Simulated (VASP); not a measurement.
# Ti (Im-3m) in VASP: single point with LDA

Aim: the single point of Ti with LDA.

Everything below comes from runs of VASP 6.6.1. Logs are shortened: lines on timing, memory, paths and dates and some standing lists are left out, and cuts for length are marked.

## Step 1: The cell of the first run

It takes space group Im-3m (No. 229, cubic). The conventional cell has a = 3.282 Å, b = 3.282 Å, c = 3.282 Å, α = 90.00°, β = 90.00°, γ = 90.00°. Ti (site symmetry m-3m) has 14 Ti at 2.84 to 3.28 Å within 3.7 Å.

This isn't the form of Ti at room conditions, which is hcp.

## Step 2: Single point, LDA

INCAR

```
  PREC = Accurate
  ENCUT = 500
  EDIFF = 1E-6
  ISMEAR = 1
  SIGMA = 0.15
  LREAL = False
  LASPH = True
  NELM = 120
  ALGO = Normal
  ISIF = 2
  LWAVE = False
  LCHARG = False
  NBANDS = 12
  GGA_COMPAT = False
```

KPOINTS

```
Automatic mesh
0
Gamma
  10 10 10
  0.5 0.5 0.5
```

POSCAR

```
Ti
1.0
   -1.6410000000      1.6410000000      1.6410000000
    1.6410000000     -1.6410000000      1.6410000000
    1.6410000000      1.6410000000     -1.6410000000
Ti
1
Direct
    0.0000000000      0.0000000000      0.0000000000
```

Potentials or basis: VASP PAW LDA potentials, release 64 (Ti_sv).

Run with:

```console
cat potpaw_LDA.64/Ti_sv/POTCAR > POTCAR
mpirun -np 1 vasp_std > vasp.out
```

OUTCAR:

```text
PREC = Accurate
   ENCUT = 500
   EDIFF = 1E-6
   ISMEAR = 1
   LREAL = False
   LASPH = True
   NELM = 120
   ISIF = 2

 ion  position               nearest neighbor table
   1  0.000  0.000  0.000-

  LATTYP: Found a body centered cubic cell.
 ALAT       =     3.2820000000

  Lattice vectors:

 A1 = (  -1.6410000000,   1.6410000000,   1.6410000000)
 A2 = (   1.6410000000,  -1.6410000000,   1.6410000000)
 A3 = (   1.6410000000,   1.6410000000,  -1.6410000000)

Analysis of symmetry for initial positions (statically):
=====================================================================
 Subroutine PRICEL returns:
 Original cell was already a primitive cell.

 Routine SETGRP: Setting up the symmetry group for a
 body centered cubic supercell.

 Subroutine GETGRP returns: Found 48 space group operations
 (whereof 48 operations were pure point group operations)
 out of a pool of 48 trial point group operations.

The static configuration has the point symmetry O_h .

Analysis of symmetry for dynamics (positions and initial velocities):
=====================================================================
 Subroutine PRICEL returns:
 Original cell was already a primitive cell.

 Routine SETGRP: Setting up the symmetry group for a
 body centered cubic supercell.

 Subroutine GETGRP returns: Found 48 space group operations
 (whereof 48 operations were pure point group operations)
 out of a pool of 48 trial point group operations.

The dynamic configuration has the point symmetry O_h .

 Subroutine INISYM returns: Found 48 space group operations
 (whereof 48 operations are pure point group operations),
 and found     1 'primitive' translations

----------------------------------------------------------------------------------------

                                     Primitive cell

  volume of cell :      17.6761

  direct lattice vectors                    reciprocal lattice vectors
    -1.641000000  1.641000000  1.641000000     0.000000000  0.304692261  0.304692261
     1.641000000 -1.641000000  1.641000000     0.304692261  0.000000000  0.304692261
     1.641000000  1.641000000 -1.641000000     0.304692261  0.304692261  0.000000000

  length of vectors
     2.842295375  2.842295375  2.842295375     0.430899928  0.430899928  0.430899928

  position of ions in fractional coordinates (direct lattice)
     0.000000000  0.000000000  0.000000000

[... 75 lines left out ...]
   EDIFF  = 0.1E-05   stopping-criterion for ELM
   LREAL  =      F    real-space projection
   EDIFFG = 0.1E-04   stopping-criterion for IOM
   NSW    =      0    number of steps for IOM
   IBRION =     -1    ionic relax: 0-MD 1-quasi-New 2-CG
   NFREE  =      0    steps in history (QN), initial steepest desc. (CG)
   ISIF   =      2    stress and relaxation
   ISYM   =      2    0-nonsym 1-usesym 2-fastsym
   POTIM  = 0.5000    time-step for ionic-motion
   TEBEG  =    0.0;   TEEND  =   0.0 temperature during run
   PSTRESS=    0.0 pullay stress
   NELECT =      12.0000    total number of electrons
   NUPDOWN=      -1.0000    fix difference up-down
   EMIN   =  10.00;   EMAX   =-10.00  energy-range for DOS
   EFERMI =   0.00;   METHOD = LEGACY
   ISMEAR =     1;   SIGMA  =   0.15  broadening in eV -4-tet -1-fermi 0-gaus
   EFERMI_NEDOS =   21; number of points for ismear=-14 and -15
   IALGO  =     38    algorithm
   IMIX   =      4    mixing-type and parameters
     AMIX     =   0.40;   BMIX     =  1.00
     AMIX_MAG =   1.60;   BMIX_MAG =  1.00
  volume/ion in A,a.u.               =      17.68       119.28
  Fermi-wavevector in a.u.,A,eV,Ry     =   1.438821  2.718977 28.166848  2.070205
  Thomas-Fermi vector in A             =   2.557745
   LORBIT       =      0    0 simple, 1 ext, 2 COOP (PROOUT), +10 PAW based schemes
   GGA     = CA    functional components
   LHFCALC =     F    Hartree Fock is set to
   AEXX    =    0.0000 exact exchange contribution
   IVDW    =     0    specifies the selected vdW correction
   LEPSILON=     F    determine dielectric tensor
   LRPA    =     F    only Hartree local field effects (RPA)
 non-spin polarized calculation
 Methfessel and Paxton  Order N= 1 SIGMA  =   0.15
  energy-cutoff  :      500.00
  volume of cell :       17.68
 maximum number of plane-waves:       460
 NGX is ok and might be reduce to    24

 number of electron      12.0000001 magnetization

 Free energy of the ion-electron system (eV)
  ---------------------------------------------------
  ext. energy  EPLUGINS =         0.00000000
  ---------------------------------------------------
  free energy    TOTEN  =        -8.39205589 eV

  energy without entropy =       -8.39096584  energy(sigma->0) =       -8.39169254

 E-fermi :   7.6422     XC(G=0): -11.6966

 val. band max:        7.6108391290   @ k =   0.2500   0.0500   0.0500
 cond. band min:       7.6425447286   @ k =   0.1500   0.1500   0.0500
 fundamental gap:      0.0317055996
 Fermi energy:         7.6421607451

 k-point     1 :       0.0500    0.0500    0.0500
  band No.  band energies     occupation
      1     -48.1846      2.00000
      2     -24.5525      2.00000
      3     -24.4603      2.00000
      4     -24.4603      2.00000
      5       2.3249      2.00000
      6       8.4090     -0.00000
      7       8.4090     -0.00000
      8       9.0194     -0.00000
      9      10.2428     -0.00000
     10      10.2428     -0.00000
     11      24.4739      0.00000
     12      24.4739      0.00000
[... 331 lines left out ...]
 k-point    24 :       0.2500    0.1500    0.1500
  band No.  band energies     occupation
      1     -48.0747      2.00000
      2     -24.9747      2.00000
      3     -24.6750      2.00000
      4     -24.5793      2.00000
      5       6.2689      2.00000
      6       7.0803      2.00000
      7       7.2919      2.00469
      8      10.5230     -0.00000
      9      10.6383     -0.00000
     10      13.2363      0.00000
     11      17.6367      0.00000
     12      19.3993      0.00000

 [... further k-points ...]
[... 5 lines left out ...]
  --------------------------------------------------------------------------------------
  -------------------------------------------------------------------------------------
  Total       -1.2160186     -1.2160186     -1.2160186      0.0000000      0.0000000      0.0000000
  in kB     -110.2211811   -110.2211811   -110.2211811      0.0000000      0.0000000      0.0000000
  external PRESSURE =    -110.2211811 kB  Pullay stress =       0.0000000 kB

 VOLUME and BASIS-vectors are now :
 -----------------------------------------------------------------------------
  energy-cutoff  :      500.00
  volume of cell :       17.68
      direct lattice vectors                 reciprocal lattice vectors
    -1.641000000  1.641000000  1.641000000     0.000000000  0.304692261  0.304692261
     1.641000000 -1.641000000  1.641000000     0.304692261  0.000000000  0.304692261
     1.641000000  1.641000000 -1.641000000     0.304692261  0.304692261  0.000000000

 POSITION                                       TOTAL-FORCE (eV/Angst)
 -----------------------------------------------------------------------------------
      0.00000      0.00000      0.00000         0.000000     -0.000000     -0.000000
 -----------------------------------------------------------------------------------
    total drift:                                0.000000      0.000000      0.000000

  FREE ENERGIE OF THE ION-ELECTRON SYSTEM (eV)
  ---------------------------------------------------
  free  energy   TOTEN  =        -8.3920558928 eV

  energy  without entropy=       -8.3909658359  energy(sigma->0) =       -8.39169254
```

stdout:

```text
POSCAR found type information on POSCAR Ti
 POSCAR found :  1 types and       1 ions
 scaLAPACK will be used
 LDA part: xc-table for (Slater(with rela. corr.)+CA(PZ))
 , standard interpolation
 POSCAR, INCAR and KPOINTS ok, starting setup
 FFT: planning ... GRIDC
 FFT: planning ... GRID_SOFT
 FFT: planning ... GRID
 WAVECAR not read
 entering main loop
```

It took 4.6 s on 1 thread of Intel Xeon 8481C, shared host; peak memory 0.13 GiB.

What came out:

```
Free energy            : -8.3921 eV
Pressure               : -11.0 GPa
Band gap on the k mesh : zero (bands 6 and 7 overlap by 1.51 eV)
```

Levels at points of the mesh, in eV from the Fermi level:
| k point | band 2 | band 3 | band 4 | band 5 | band 6 | band 7 | band 8 | band 9 | band 10 | band 11 |
| --- | --- | --- | --- | --- | --- | --- | --- | --- | --- | --- |
| (0.05, 0.05, 0.05) | -32.19 | -32.10 | -32.10 | -5.32 | 0.77 | 0.77 | 1.38 | 2.60 | 2.60 | 16.83 |

Caveat: the cell stands under tension.

The gap in the log of VASP goes by the Fermi energy; the results here count the filled bands.